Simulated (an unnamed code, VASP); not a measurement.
## Li2Cd in VASP and in the unnamed code

```
CELL_PARAMETERS angstrom
0.00000 5.03809 5.03809
5.03809 0.00000 5.03809
5.03809 5.03809 0.00000
ATOMIC_POSITIONS crystal
Li 0.89762 0.89762 0.89762
Li 0.89762 0.89762 0.30714
Li 0.89762 0.30714 0.89762
Li 0.35238 0.35238 0.94286
Li 0.35238 0.35238 0.35238
Li 0.30714 0.89762 0.89762
Li 0.35238 0.94286 0.35238
Li 0.94286 0.35238 0.35238
Cd 0.62500 0.62500 0.62500
Cd 0.62500 0.62500 0.12500
Cd 0.62500 0.12500 0.62500
Cd 0.12500 0.62500 0.62500
```

Alike in both runs: functional PBE; k mesh 6 × 6 × 6; occupations gaussian, width 0.1 eV; no spin polarisation.

The unnamed code relaxed the structure, and its values are those at the end. VASP's run is a single point on that final structure, the one shown.

|  | VASP | unnamed code |
| --- | --- | --- |
| version | VASP 6.6.1 | unnamed code |
| potentials or method | VASP PAW PBE potentials, release 64 (Li_sv, Cd) | scalar-relativistic, plane waves, PAW |
| plane-wave cutoff (eV) | 750 | 420 |
| valence electrons in the cell | 72 | 104 |

VASP gave:

```
gap on the k mesh at the Fermi level (eV) : none
pressure (GPa)                            : -0.1
```

Question: Which values does the unnamed code return?

Answer: gap on the k mesh at the Fermi level (eV): none; pressure (GPa): 0.0.

A gap of «none» marks a metal or a gap that the smearing closes. VASP's potentials hold 72 valence electrons a cell and the unnamed code's 104, so a difference there can come from the potentials and not from the codes.

How long it took:

|  | VASP | unnamed code |
| --- | --- | --- |
| wall time | not given | 68 s |
| run on | 1 core | 1 thread |
| processor | virtual AMD Turin | Arm Neoverse V1 |
| launch command | `mpirun -np 1 vasp_std > vasp.out` | `dft run input.yaml --threads 1 --pin off --max-ram 2560MiB --backend cpu --events-out ev --progress --plain --runs-dir out` |

Each time is that of a single run on a shared host, so it is rough. The unnamed code's time covers its whole relaxation, of 4 steps. The unnamed code was a development build.
